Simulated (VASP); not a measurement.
# KF in VASP: a series of runs

KF is run at these levels: r2SCAN; tasks: electric field gradients.

Program: VASP 6.6.1. These are calculated values, not measurements. Logs are shortened: lines on timing, memory, paths and dates and some standing lists are left out, and cuts for length are marked.

## 1. The cell of the first run

The structure is tetragonal, space group I4/mmm (No. 139). Conventional cell: a = 3.681 Å, b = 3.681 Å, c = 5.521 Å, α = 90.00°, β = 90.00°, γ = 90.00°. Within 3.4 Å of K (site symmetry 4/mmm) lie 6 F at 2.60 to 2.76 Å. Within 3.4 Å of F (site symmetry 4/mmm) lie 6 K at 2.60 to 2.76 Å.

## 2. Electric field gradients, r2SCAN (z stretched by +4 % at fixed volume)

File POSCAR:

```
KF
1.0
    0.0000000000      2.6028664903      2.7605899412
    2.6028664903      0.0000000000      2.7605899412
    2.6028664903      2.6028664903      0.0000000000
K F
1 1
Direct
    0.0000000000      0.0000000000      0.0000000000
    0.5000000000      0.5000000000      0.5000000000
```

File INCAR.step1:

```
PREC     = Accurate       # precision mode
ENCUT    = 520            # plane-wave cutoff, eV
ISMEAR   = -1             # smearing method
SIGMA    = 0.02           # smearing width, eV
LREAL    = F              # projectors in reciprocal space
LASPH    = T              # aspherical terms in the spheres
NELM     = 100            # most SCF steps
NBANDS   = 15             # bands
GGA      = PE             # functional
ALGO     = Normal         # electronic algorithm
EDIFF    = 1E-4           # SCF threshold, eV
LWAVE    = T              # write WAVECAR
LCHARG   = F              # write CHGCAR
```

File INCAR.step2:

```
PREC     = Accurate       # precision mode
ENCUT    = 520            # plane-wave cutoff, eV
EDIFF    = 1E-8           # SCF threshold, eV
ISMEAR   = -1             # smearing method
SIGMA    = 0.02           # smearing width, eV
LREAL    = F              # projectors in reciprocal space
LASPH    = T              # aspherical terms in the spheres
NELM     = 100            # most SCF steps
ALGO     = Normal         # electronic algorithm
ISIF     = 2              # what is computed and relaxed
LWAVE    = F              # write WAVECAR
LCHARG   = F              # write CHGCAR
METAGGA  = R2SCAN         # meta-GGA
LMIXTAU  = T            
LEFG     = T            
NBANDS   = 15             # bands
ISTART   = 1
```

File KPOINTS:

```
Automatic mesh
0
Gamma
  9 9 9
```

Potentials or basis: VASP PAW PBE potentials, release 64 (K_sv, F).

Started as:

```console
> cat potpaw_PBE.64/K_sv/POTCAR potpaw_PBE.64/F/POTCAR > POTCAR
> cp INCAR.step1 INCAR
> mpirun -np 1 vasp_std > vasp.out
> cp INCAR.step2 INCAR
> mpirun -np 1 vasp_std > vasp.out
```

OUTCAR:

```text
PREC = Accurate
   ENCUT = 520
   EDIFF = 1E-8
   ISMEAR = -1
   LREAL = F
   LASPH = T
   NELM = 100
   ISIF = 2
   METAGGA = R2SCAN
   ISTART = 1

 ion  position               nearest neighbor table
   1  0.000  0.000  0.000-   2 2.60   2 2.60   2 2.60   2 2.60   2 2.76   2 2.76
   2  0.500  0.500  0.500-   1 2.60   1 2.60   1 2.60   1 2.60   1 2.76   1 2.76

  LATTYP: Found a body centered tetragonal cell.
 ALAT       =     3.6810090916
 C/A-ratio  =     1.4999093306

  Lattice vectors:

 A1 = (  -2.6028664903,   0.0000000000,   2.7605899412)
 A2 = (   2.6028664903,   0.0000000000,   2.7605899412)
 A3 = (   0.0000000000,   2.6028664903,  -2.7605899412)

Analysis of symmetry for initial positions (statically):
=====================================================================
 Subroutine PRICEL returns:
 Original cell was already a primitive cell.

 Routine SETGRP: Setting up the symmetry group for a
 body centered tetragonal supercell.

 Subroutine GETGRP returns: Found 16 space group operations
 (whereof 16 operations were pure point group operations)
 out of a pool of 16 trial point group operations.

The static configuration has the point symmetry D_4h.

Analysis of symmetry for dynamics (positions and initial velocities):
=====================================================================
 Subroutine PRICEL returns:
 Original cell was already a primitive cell.

 Routine SETGRP: Setting up the symmetry group for a
 body centered tetragonal supercell.

 Subroutine GETGRP returns: Found 16 space group operations
 (whereof 16 operations were pure point group operations)
 out of a pool of 16 trial point group operations.

The dynamic configuration has the point symmetry D_4h.

 Subroutine INISYM returns: Found 16 space group operations
 (whereof 16 operations are pure point group operations),
 and found     1 'primitive' translations

----------------------------------------------------------------------------------------

                                     Primitive cell

  volume of cell :      37.4055

  direct lattice vectors                    reciprocal lattice vectors
     0.000000000  2.602866490  2.760589941    -0.192095907  0.192095907  0.181120706
     2.602866490  0.000000000  2.760589941     0.192095907 -0.192095907  0.181120706
     2.602866490  2.602866490  0.000000000     0.192095907  0.192095907 -0.181120706

  length of vectors
[... 130 lines left out ...]

 val. band max:       -3.2670721150   @ k =   0.0000   0.0000   0.0000
 cond. band min:       3.6139896335   @ k =   0.0000   0.0000   0.0000
 fundamental gap:      6.8810617485
 Fermi energy:        -2.8410965071

 k-point     1 :       0.0000    0.0000    0.0000
  band No.  band energies     occupation
      1     -30.3563      2.00000
      2     -23.1021      2.00000
      3     -12.8478      2.00000
      4     -12.8195      2.00000
      5     -12.8195      2.00000
      6      -3.3550      2.00000
      7      -3.2671      2.00000
      8      -3.2671      2.00000
      9       3.6140      0.00000
     10       7.9923      0.00000
     11       8.3467      0.00000
     12       8.3467      0.00000
     13       9.8381      0.00000
     14      10.4089      0.00000
[... 401 lines left out ...]
      2     -23.1237      2.00000
      3     -13.3948      2.00000
      4     -12.9979      2.00000
      5     -12.9979      2.00000
      6      -3.6104      2.00000
      7      -3.3085      2.00000
      8      -3.3085      2.00000
      9       5.6916      0.00000
     10       7.7757      0.00000
     11       9.0816      0.00000
     12      11.4461      0.00000
     13      11.7472      0.00000
     14      11.7472      0.00000
     15      14.0113      0.00000

 [... further k-points ...]
[... 5 lines left out ...]
  --------------------------------------------------------------------------------------
  -------------------------------------------------------------------------------------
  Total        0.3927157      0.3927157     -0.4394513      0.0000000     -0.0000000      0.0000000
  in kB       16.8210530     16.8210530    -18.8228623      0.0000000     -0.0000000      0.0000000
  external PRESSURE =       4.9397479 kB  Pullay stress =       0.0000000 kB

 VOLUME and BASIS-vectors are now :
 -----------------------------------------------------------------------------
  energy-cutoff  :      520.00
  volume of cell :       37.41
      direct lattice vectors                 reciprocal lattice vectors
     0.000000000  2.602866490  2.760589941    -0.192095907  0.192095907  0.181120706
     2.602866490  0.000000000  2.760589941     0.192095907 -0.192095907  0.181120706
     2.602866490  2.602866490  0.000000000     0.192095907  0.192095907 -0.181120706

 POSITION                                       TOTAL-FORCE (eV/Angst)
 -----------------------------------------------------------------------------------
      0.00000      0.00000      0.00000         0.000000     -0.000000      0.000000
      2.60287      2.60287      2.76059        -0.000000      0.000000      0.000000
 -----------------------------------------------------------------------------------
    total drift:                                0.000000      0.000000      0.000000

  FREE ENERGIE OF THE ION-ELECTRON SYSTEM (eV)
  ---------------------------------------------------
  free  energy   TOTEN  =       -14.9558169837 eV

  energy  without entropy=      -14.9558169837  energy(sigma->0) =      -14.95581698

 Electric field gradients (V/A^2)
---------------------------------------------------------------------
 ion       V_xx      V_yy      V_zz      V_xy      V_xz      V_yz
---------------------------------------------------------------------
   1      -7.929    -7.929    15.858     0.001     0.000     0.000
   2      -4.383    -4.383     8.765     0.009     0.004     0.004
---------------------------------------------------------------------

 Electric field gradients after diagonalization (V/A^2)
 (convention: |V_zz| > |V_xx| > |V_yy|)
----------------------------------------------------------------------
 ion       V_xx      V_yy      V_zz     asymmetry (V_yy - V_xx)/ V_zz
----------------------------------------------------------------------
   1      -7.929    -7.928    15.858       0.000
   2      -4.392    -4.373     8.765       0.002
----------------------------------------------------------------------

           NMR quadrupolar parameters

 Cq : quadrupolar parameter    Cq=e*Q*V_zz/h
 eta: asymmetry parameters     (V_yy - V_xx)/ V_zz
 Q  : nuclear electric quadrupole moment in mb (millibarn)
----------------------------------------------------------------------
 ion       Cq(MHz)       eta       Q (mb)
----------------------------------------------------------------------
   1       0.038       0.000       1.000
   2       0.021       0.002       1.000
----------------------------------------------------------------------
```

OUTCAR.step1:

```text
PREC = Accurate
   ENCUT = 520
   ISMEAR = -1
   LREAL = F
   LASPH = T
   NELM = 100
[... 651 lines left out ...]
 -----------------------------------------------------------------------------------
      0.00000      0.00000      0.00000        -0.000000     -0.000000     -0.000000
      2.60287      2.60287      2.76059         0.000000      0.000000      0.000000
 -----------------------------------------------------------------------------------
    total drift:                                0.000000      0.000000      0.000000

  FREE ENERGIE OF THE ION-ELECTRON SYSTEM (eV)
  ---------------------------------------------------
  free  energy   TOTEN  =        -8.2641822131 eV

  energy  without entropy=       -8.2641822131  energy(sigma->0) =       -8.26418221
```

Wall time 2 min (1 thread of Intel Xeon Platinum 8488C (Sapphire Rapids), shared host); peak memory 0.19 GiB.

What came out:

```
Free energy                             : -14.9558 eV
Pressure                                : 0.5 GPa
Band gap on the k mesh                  : 6.88 eV
Largest electric field gradient by atom : K +15.9; F +8.8 V/Å²
```

Stress tensor (GPa, compression positive):
```
 1.68  0.00  0.00
 0.00  1.68  0.00
 0.00  0.00 -1.88
```

Levels at points of the mesh, in eV from the valence-band top:
| k point | band 5 | band 6 | band 7 | band 8 | band 9 | band 10 | band 11 | band 12 |
| --- | --- | --- | --- | --- | --- | --- | --- | --- |
| (0.00, 0.00, 0.00) | -9.55 | -0.09 | 0.00 | 0.00 | 6.88 | 11.26 | 11.61 | 11.61 |

Electric field gradients, principal values (V/Å²):
```tsv
atom	least	middle	greatest (by size)
1 K	-7.928	-7.929	15.858
2 F	-4.373	-4.392	8.765
```

Caveat: without QUAD_EFG the Cq values of the log hold for a quadrupole moment of 1 mb, not for the nuclei; the PAW data sets were made with another functional, which shifts forces and pressure a little.

## 3. Electric field gradients, r2SCAN

File POSCAR:

```
KF
1.0
    0.0000000000      2.6544134050      2.6544134050
    2.6544134050      0.0000000000      2.6544134050
    2.6544134050      2.6544134050      0.0000000000
K F
1 1
Direct
    0.0000000000      0.0000000000      0.0000000000
    0.5000000000      0.5000000000      0.5000000000
```

File INCAR.step1:

```
SYSTEM = KF
PREC = Accurate ; ENCUT = 520
ISMEAR = -1 ; SIGMA = 0.02
LREAL = .False. ; LASPH = .True.
NELM = 60 ; NBANDS = 15
GGA = PE ; ALGO = Normal
EDIFF = 1E-4 ; LWAVE = .True.
LCHARG = .False.
```

File INCAR.step2:

```
SYSTEM = KF
PREC = Accurate ; ENCUT = 520
EDIFF = 1E-8 ; ISMEAR = -1
SIGMA = 0.02 ; LREAL = .False.
LASPH = .True. ; NELM = 60
ALGO = Normal ; ISIF = 2
LWAVE = .False. ; LCHARG = .False.
METAGGA = R2SCAN ; LMIXTAU = .True.
LEFG = .True. ; NBANDS = 15
ISTART = 1
```

File KPOINTS:

```
Automatic mesh
0
Gamma
  13 13 13
  0 0 0
```

Potentials or basis: VASP PAW PBE potentials, release 64 (K_sv, F).

Started as:

```console
> cat potpaw_PBE.64/K_sv/POTCAR potpaw_PBE.64/F/POTCAR > POTCAR
> cp INCAR.step1 INCAR
> mpirun -np 1 vasp_std > vasp.out
> cp INCAR.step2 INCAR
> mpirun -np 1 vasp_std > vasp.out
```

OUTCAR:

```text
SYSTEM = KF
   PREC = Accurate
   ENCUT = 520
   EDIFF = 1E-8
   ISMEAR = -1
   LREAL = .False.
   LASPH = .True.
   NELM = 60
   ISIF = 2
   METAGGA = R2SCAN
   ISTART = 1

 ion  position               nearest neighbor table
   1  0.000  0.000  0.000-   2 2.65   2 2.65   2 2.65   2 2.65   2 2.65   2 2.65
   2  0.500  0.500  0.500-   1 2.65   1 2.65   1 2.65   1 2.65   1 2.65   1 2.65

  LATTYP: Found a face centered cubic cell.
 ALAT       =     5.3088268100

  Lattice vectors:

 A1 = (   0.0000000000,   2.6544134050,   2.6544134050)
 A2 = (   2.6544134050,   0.0000000000,   2.6544134050)
 A3 = (   2.6544134050,   2.6544134050,   0.0000000000)
[... 643 lines left out ...]
  free  energy   TOTEN  =       -14.9725937678 eV

  energy  without entropy=      -14.9725937678  energy(sigma->0) =      -14.97259377

 Electric field gradients (V/A^2)
---------------------------------------------------------------------
 ion       V_xx      V_yy      V_zz      V_xy      V_xz      V_yz
---------------------------------------------------------------------
   1       0.000    -0.000    -0.000     0.000     0.000     0.000
   2       0.000     0.000    -0.000     0.007     0.007     0.007
---------------------------------------------------------------------

 Electric field gradients after diagonalization (V/A^2)
 (convention: |V_zz| > |V_xx| > |V_yy|)
----------------------------------------------------------------------
 ion       V_xx      V_yy      V_zz     asymmetry (V_yy - V_xx)/ V_zz
----------------------------------------------------------------------
   1      -0.000    -0.000     0.001       0.000
   2      -0.007    -0.007     0.013       0.000
----------------------------------------------------------------------

           NMR quadrupolar parameters

 Cq : quadrupolar parameter    Cq=e*Q*V_zz/h
 eta: asymmetry parameters     (V_yy - V_xx)/ V_zz
 Q  : nuclear electric quadrupole moment in mb (millibarn)
----------------------------------------------------------------------
 ion       Cq(MHz)       eta       Q (mb)
----------------------------------------------------------------------
   1       0.000       0.000       1.000
   2       0.000       0.000       1.000
----------------------------------------------------------------------
```

It took 2.7 min on 1 thread of Intel Xeon Platinum 8488C (Sapphire Rapids), shared host; peak memory 0.19 GiB.

Results:

* Free energy: -14.9726 eV
* Pressure: 0.2 GPa
* Band gap on the k mesh: 6.94 eV
* Largest electric field gradient by atom: under 0.05 V/Å² on every atom

Caveat: the PAW data sets were made with another functional, which shifts forces and pressure a little; an odd mesh through Γ misses points on the zone boundary, where band edges can lie.

[end of part 1 of 2]
